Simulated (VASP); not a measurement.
# BAs (F-43m) in VASP: notebook

The runs below take BAs through single point, with r2SCAN+D3(BJ).

Program: VASP 6.6.1. These are calculated values, not measurements. Logs are shortened: lines on timing, memory, paths and dates and some standing lists are left out, and cuts for length are marked.

## (1) The cell of the first run

The structure is cubic, space group F-43m (No. 216). Conventional cell: a = 4.801 Å, b = 4.801 Å, c = 4.801 Å, α = 90.00°, β = 90.00°, γ = 90.00°. Within 2.8 Å of B (site symmetry -43m) lie 4 As at 2.08 Å. Within 2.8 Å of As (site symmetry -43m) lie 4 B at 2.08 Å.

## (2) Single point, r2SCAN+D3(BJ) (13.83 Å³/atom)

File POSCAR:

```
BAs
1.0
    0.0000000000      2.4004603047      2.4004603047
    2.4004603047      0.0000000000      2.4004603047
    2.4004603047      2.4004603047      0.0000000000
B As
1 1
Direct
    0.0000000000      0.0000000000      0.0000000000
    0.7500000000      0.7500000000      0.7500000000
```

File INCAR.step1:

```
PREC = Accurate
ENCUT = 550
ISMEAR = 0
SIGMA = 0.05
LREAL = False
LASPH = True
NELM = 120
NBANDS = 11
GGA = PE
ALGO = Normal
EDIFF = 1E-5
LWAVE = True
LCHARG = False
GGA_COMPAT = False
```

File INCAR.step2:

```
PREC = Accurate
ENCUT = 550
EDIFF = 1E-6
ISMEAR = 0
SIGMA = 0.05
LREAL = False
LASPH = True
NELM = 120
ALGO = Normal
ISIF = 2
LWAVE = False
LCHARG = False
METAGGA = R2SCAN
LMIXTAU = True
IVDW = 12
VDW_S6 = 1.0
VDW_S8 = 0.78981345
VDW_A1 = 0.49484001
VDW_A2 = 5.73083694
NBANDS = 11
ISTART = 1
GGA_COMPAT = False
```

File KPOINTS:

```
regular mesh
0
Gamma
  8 8 8
```

Potentials or basis: VASP PAW PBE potentials, release 64 (B, As).

Started as:

```sh
$ cat potpaw_PBE.64/B/POTCAR potpaw_PBE.64/As/POTCAR > POTCAR
$ cp INCAR.step1 INCAR
$ mpirun -np 1 vasp_std > vasp.out
$ cp INCAR.step2 INCAR
$ mpirun -np 1 vasp_std > vasp.out
```

OUTCAR:

```text
PREC = Accurate
   ENCUT = 550
   EDIFF = 1E-6
   ISMEAR = 0
   LREAL = False
   LASPH = True
   NELM = 120
   ISIF = 2
   METAGGA = R2SCAN
   IVDW = 12
   ISTART = 1
 IVDW          = 12

 ion  position               nearest neighbor table
   1  0.000  0.000  0.000-   2 2.08   2 2.08   2 2.08   2 2.08
   2  0.750  0.750  0.750-   1 2.08   1 2.08   1 2.08   1 2.08

  LATTYP: Found a face centered cubic cell.
 ALAT       =     4.8009206094

  Lattice vectors:

 A1 = (   0.0000000000,   2.4004603047,   2.4004603047)
 A2 = (   2.4004603047,   0.0000000000,   2.4004603047)
 A3 = (   2.4004603047,   2.4004603047,   0.0000000000)

Analysis of symmetry for initial positions (statically):
=====================================================================
 Subroutine PRICEL returns:
 Original cell was already a primitive cell.

 Routine SETGRP: Setting up the symmetry group for a
 face centered cubic supercell.

 Subroutine GETGRP returns: Found 24 space group operations
 (whereof 24 operations were pure point group operations)
 out of a pool of 48 trial point group operations.

The static configuration has the point symmetry T_d .

Analysis of symmetry for dynamics (positions and initial velocities):
=====================================================================
 Subroutine PRICEL returns:
 Original cell was already a primitive cell.

 Routine SETGRP: Setting up the symmetry group for a
 face centered cubic supercell.

 Subroutine GETGRP returns: Found 24 space group operations
 (whereof 24 operations were pure point group operations)
 out of a pool of 48 trial point group operations.

The dynamic configuration has the point symmetry T_d .

 Subroutine INISYM returns: Found 24 space group operations
 (whereof 24 operations are pure point group operations),
 and found     1 'primitive' translations

----------------------------------------------------------------------------------------

                                     Primitive cell

  volume of cell :      27.6639

  direct lattice vectors                    reciprocal lattice vectors
     0.000000000  2.400460305  2.400460305    -0.208293384  0.208293384  0.208293384
     2.400460305  0.000000000  2.400460305     0.208293384 -0.208293384  0.208293384
     2.400460305  2.400460305  0.000000000     0.208293384  0.208293384 -0.208293384

  length of vectors
     3.394763519  3.394763519  3.394763519     0.360774724  0.360774724  0.360774724

  position of ions in fractional coordinates (direct lattice)
[... 87 lines left out ...]
   POTIM  = 0.5000    time-step for ionic-motion
   TEBEG  =    0.0;   TEEND  =   0.0 temperature during run
   PSTRESS=    0.0 pullay stress
   NELECT =       8.0000    total number of electrons
   NUPDOWN=      -1.0000    fix difference up-down
   EMIN   =  10.00;   EMAX   =-10.00  energy-range for DOS
   EFERMI =   0.00;   METHOD = LEGACY
   ISMEAR =     0;   SIGMA  =   0.05  broadening in eV -4-tet -1-fermi 0-gaus
   EFERMI_NEDOS =   21; number of points for ismear=-14 and -15
   IALGO  =     38    algorithm
   IMIX   =      4    mixing-type and parameters
     AMIX     =   0.40;   BMIX     =  1.00
     AMIX_MAG =   1.60;   BMIX_MAG =  1.00
  volume/ion in A,a.u.               =      13.83        93.34
  Fermi-wavevector in a.u.,A,eV,Ry     =   1.082597  2.045812 15.946260  1.172017
  Thomas-Fermi vector in A             =   2.218643
   LORBIT       =      0    0 simple, 1 ext, 2 COOP (PROOUT), +10 PAW based schemes
   METAGGA = R2SCAN    functional components
   LHFCALC =     F    Hartree Fock is set to
   AEXX    =    0.0000 exact exchange contribution
   IVDW    =    12    specifies the selected vdW correction
   LEPSILON=     F    determine dielectric tensor
   LRPA    =     F    only Hartree local field effects (RPA)
 non-spin polarized calculation
 Gauss-broadening in eV      SIGMA  =   0.05
  energy-cutoff  :      550.00
  volume of cell :       27.66
 maximum number of plane-waves:       869
 NGX is ok and might be reduce to    28

 number of electron       8.0000000 magnetization

 Free energy of the ion-electron system (eV)
  ---------------------------------------------------
  ext. energy  EPLUGINS =         0.00000000
  ---------------------------------------------------
  free energy    TOTEN  =       -22.25370951 eV

  energy without entropy =      -22.25370951  energy(sigma->0) =      -22.25370951

 E-fermi :   6.1073     XC(G=0): -11.0651

 val. band max:        5.8575051164   @ k =   0.0000   0.0000   0.0000
 cond. band min:       7.2540593871   @ k =   0.3750   0.3750   0.0000
 fundamental gap:      1.3965542707
 Fermi energy:         6.1073290822

 k-point     1 :       0.0000    0.0000    0.0000
  band No.  band energies     occupation
      1     -10.1589      2.00000
      2       5.8575      2.00000
      3       5.8575      2.00000
      4       5.8575      2.00000
      5       9.2861      0.00000
      6       9.2861      0.00000
      7       9.2861      0.00000
      8      10.8104      0.00000
      9      16.1545      0.00000
     10      19.2389      0.00000
     11      19.2389      0.00000
[... 309 lines left out ...]
 k-point    24 :      -0.3750    0.2500    0.1250
  band No.  band energies     occupation
      1      -6.5870      2.00000
      2      -2.7922      2.00000
      3       1.1239      2.00000
      4       2.6689      2.00000
      5      10.1545      0.00000
      6      10.8820      0.00000
      7      13.7598      0.00000
      8      15.3942      0.00000
      9      16.7308      0.00000
     10      20.7546      0.00000
     11      21.8925      0.00000

 [... further k-points ...]

------------------------ aborting loop because EDIFF is reached ----------------------------------------

 Edisp (eV)   -0.30300

 E8    (eV) :    -0.0914

  FORCE on cell =-STRESS in cart. coord.  units (eV):
  Direction    XX          YY          ZZ          XY          YZ          ZX
  --------------------------------------------------------------------------------------
  -------------------------------------------------------------------------------------
  Total      -0.51844    -0.51844    -0.51844     0.00000     0.00000     0.00000
  in kB     -30.02568   -30.02568   -30.02568     0.00000     0.00000     0.00000
  external pressure =      -30.03 kB  Pullay stress =        0.00 kB

 VOLUME and BASIS-vectors are now :
 -----------------------------------------------------------------------------
  energy-cutoff  :      550.00
  volume of cell :       27.66
      direct lattice vectors                 reciprocal lattice vectors
     0.000000000  2.400460305  2.400460305    -0.208293384  0.208293384  0.208293384
     2.400460305  0.000000000  2.400460305     0.208293384 -0.208293384  0.208293384
     2.400460305  2.400460305  0.000000000     0.208293384  0.208293384 -0.208293384

 POSITION                                       TOTAL-FORCE (eV/Angst)
 -----------------------------------------------------------------------------------
      0.00000      0.00000      0.00000        -0.000000     -0.000000     -0.000000
      3.60069      3.60069      3.60069         0.000000      0.000000      0.000000
 -----------------------------------------------------------------------------------
    total drift:                                0.000000      0.000000      0.000000

  FREE ENERGIE OF THE ION-ELECTRON SYSTEM (eV)
  ---------------------------------------------------
  free  energy   TOTEN  =       -22.5567096499 eV

  energy  without entropy=      -22.5567096499  energy(sigma->0) =      -22.55670965
```

OUTCAR.step1:

```text
PREC = Accurate
   ENCUT = 550
   ISMEAR = 0
   LREAL = False
   LASPH = True
[... 558 lines left out ...]
      0.00000      0.00000      0.00000        -0.000000      0.000000     -0.000000
      3.60069      3.60069      3.60069         0.000000     -0.000000      0.000000
 -----------------------------------------------------------------------------------
    total drift:                                0.000000      0.000000      0.000000

  FREE ENERGIE OF THE ION-ELECTRON SYSTEM (eV)
  ---------------------------------------------------
  free  energy   TOTEN  =       -11.4106886041 eV

  energy  without entropy=      -11.4106886041  energy(sigma->0) =      -11.41068860
```

Run time: 88 s. Hardware: 1 thread of Intel Xeon (Emerald Rapids), shared host; peak memory 0.18 GiB.

What came out:

| Quantity | Value |
| --- | --- |
| Free energy | -22.5567 eV |
| Pressure | -3.0 GPa |
| Band gap on the k mesh | 1.40 eV (least direct gap 3.43 eV) |
| Dispersion energy per atom | -0.151 eV |

Caveat: three body term missing; the cell stands under tension; the PAW data sets were made with another functional, which shifts forces and pressure a little. A k mesh can miss the band edges.

## (3) Single point, r2SCAN+D3(BJ) (14.10 Å³/atom)

This run uses another cell than the first one, of 14.10 Å³/atom.

File POSCAR:

```
BAs
1.0
    0.0000000000      2.4160481461      2.4160481461
    2.4160481461      0.0000000000      2.4160481461
    2.4160481461      2.4160481461      0.0000000000
B As
1 1
Direct
    0.0000000000      0.0000000000      0.0000000000
    0.7500000000      0.7500000000      0.7500000000
```

File INCAR.step1:

```
ALGO = Normal ; EDIFF = 1E-5
ENCUT = 550 ; GGA = PE
GGA_COMPAT = False ; ISMEAR = 0
LASPH = True ; LCHARG = False
LREAL = False ; LWAVE = True
NBANDS = 11 ; NELM = 120
PREC = Accurate ; SIGMA = 0.05
```

File INCAR.step2:

```
ALGO = Normal ; EDIFF = 1E-6
ENCUT = 550 ; GGA_COMPAT = False
ISIF = 2 ; ISMEAR = 0
ISTART = 1 ; IVDW = 12
LASPH = True ; LCHARG = False
LMIXTAU = True ; LREAL = False
LWAVE = False ; METAGGA = R2SCAN
NBANDS = 11 ; NELM = 120
PREC = Accurate ; SIGMA = 0.05
VDW_A1 = 0.49484001 ; VDW_A2 = 5.73083694
VDW_S6 = 1.0 ; VDW_S8 = 0.78981345
```

File KPOINTS:

```
k-points
0
Gamma
  8 8 8
```

Potentials or basis: VASP PAW PBE potentials, release 64 (B, As).

Started as:

```sh
$ cat potpaw_PBE.64/B/POTCAR potpaw_PBE.64/As/POTCAR > POTCAR
$ cp INCAR.step1 INCAR
$ mpirun -np 1 vasp_std > vasp.out
$ cp INCAR.step2 INCAR
$ mpirun -np 1 vasp_std > vasp.out
```

Wall time 48 s (1 thread of Intel Xeon (Emerald Rapids), shared host); peak memory 0.18 GiB.

It converged, with:

```
Free energy                : -22.5424 eV
Pressure                   : -5.5 GPa
Band gap on the k mesh     : 1.42 eV (least direct gap 3.41 eV)
Dispersion energy per atom : -0.149 eV
```

Levels at points of the mesh, in eV from the valence-band top:
| k point | band 2 | band 3 | band 4 | band 5 | band 6 | band 7 |
| --- | --- | --- | --- | --- | --- | --- |
| (0.00, 0.00, 0.00) | 0.00 | 0.00 | 0.00 | 3.41 | 3.41 | 3.41 |
| (0.50, 0.00, 0.00) | -8.99 | -1.88 | -1.88 | 2.77 | 5.02 | 5.02 |
| (0.50, 0.50, 0.00) | -8.86 | -4.16 | -4.16 | 1.65 | 1.72 | 11.82 |

Caveat: three body term missing; the cell stands under tension; the PAW data sets were made with another functional, which shifts forces and pressure a little. r2SCAN opens gaps a little over a GGA but as a rule still falls short of measured ones.
